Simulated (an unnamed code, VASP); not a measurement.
TaN in VASP and in the unnamed code

```xyz
6
Lattice="5.1611 0.0000 0.0000 -2.5806 4.4697 0.0000 0.0000 0.0000 2.8915" Properties=species:S:1:pos:R:3 pbc="T T T"
Ta    0.0000    2.9798    1.4457
Ta    2.5806    1.4899    1.4457
Ta    0.0000    0.0000    0.0000
N     2.0275    0.0000    0.0000
N     1.5668    2.7138    0.0000
N    -1.0138    1.7559    0.0000
```

Change from the starting cell: volume scaled by 0.98.

Alike in both runs: task single point; functional PBEsol; k mesh 6 × 6 × 9; occupations fermi-dirac, width 0.01 eV; no spin polarisation.

|  | VASP | unnamed code |
| --- | --- | --- |
| version | VASP 6.6.1 | unnamed code |
| potentials or method | VASP PAW PBE potentials, release 64 (Ta_pv, N), cutoff 600 eV | all-electron LAPW, scalar-relativistic |

|  | VASP | unnamed code | unnamed code less VASP |
| --- | --- | --- | --- |
| pressure (GPa) | 3.8 | 2.9 | -0.93 |
| traceless stress, the component that is largest in VASP (GPa) | -0.78 | -0.55 | +0.233 |
| rms of the force components (eV/Å) | 0.049 | 0.039 | -0.0097 |

VASP's potentials were made for PBE, not for PBEsol. Atom by atom the forces differ by 0.010 eV/Å (rms over components). The unnamed code ran all-electron here, and VASP with PAW potentials.

Spin-orbit coupling is off throughout.

Time and hardware:

|  | VASP | unnamed code |
| --- | --- | --- |
| wall time | not given | 194 s |
| run on | 1 core | 2 threads |
| processor | Intel Xeon Platinum 8259CL (Skylake/Cascade Lake) | Arm Neoverse V1 |
| launch command | `mpirun -np 1 vasp_std > vasp.out` | `dft run input.yaml --threads 2 --pin off --max-ram 8192MiB --backend cpu --events-out ev --progress --plain --runs-dir out` |

Each time is that of a single run on a host shared with other jobs, which can slow it. A time includes anything else that the run computed. The unnamed code was a development build. These times show the scale of the cost.
